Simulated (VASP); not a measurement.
Set up this calculation in VASP 6.6.1, as the native input.

```
Task                   : single point
Functional             : PBE
Potentials or basis    : VASP PAW PBE potentials, release 64 (Mo_sv)
Cutoff                 : 500 eV
k mesh                 : 18 × 18 × 18
Occupations            : gaussian, width 0.1 eV
Spin                   : no spin polarisation
Dipole correction      : no
Further INCAR settings : ALGO = Normal; EDIFF = 1e-06; NBANDS = 13
```

The structure of Mo lies in POSCAR:

```
Mo
1.0
   -1.5802005311      1.5802005311      1.5802005311
    1.5802005311     -1.5802005311      1.5802005311
    1.5802005311      1.5802005311     -1.5802005311
Mo
1
Direct
    0.0000000000      0.0000000000      0.0000000000
```

The input as run:

INCAR

```
SYSTEM = Mo
PREC     = Accurate       ! precision mode
ENCUT    = 500            ! plane-wave cutoff, eV
EDIFF    = 1E-6           ! SCF threshold, eV
ISMEAR   = 0              ! smearing method
SIGMA    = 0.1            ! smearing width, eV
LREAL    = .False.        ! projectors in reciprocal space
LASPH    = .True.         ! aspherical terms in the spheres
NELM     = 120            ! most SCF steps
ALGO     = Normal         ! electronic algorithm
ISIF     = 2              ! what is computed and relaxed
LWAVE    = .False.        ! write WAVECAR
LCHARG   = .True.         ! write CHGCAR
GGA      = PE             ! functional
LELF     = .True.         ! ELF
LVHAR    = .True.       
NBANDS   = 13             ! bands
GGA_COMPAT= .False.
```

KPOINTS

```
regular mesh
0
Gamma
  18 18 18
  0 0 0
```

Potentials or basis: VASP PAW PBE potentials, release 64 (Mo_sv).

Launch:

```console
$ cat potpaw_PBE.64/Mo_sv/POTCAR > POTCAR
$ mpirun -np 1 vasp_std > vasp.out
```

Results of the run:

The pressure is 0.5 GPa and the band gap on the k mesh is zero (bands 7 and 8 overlap by 5.27 eV).

Wall time 21 s on 1 thread of Intel Xeon 8481C, on a shared host, peak memory 0.15 GiB.
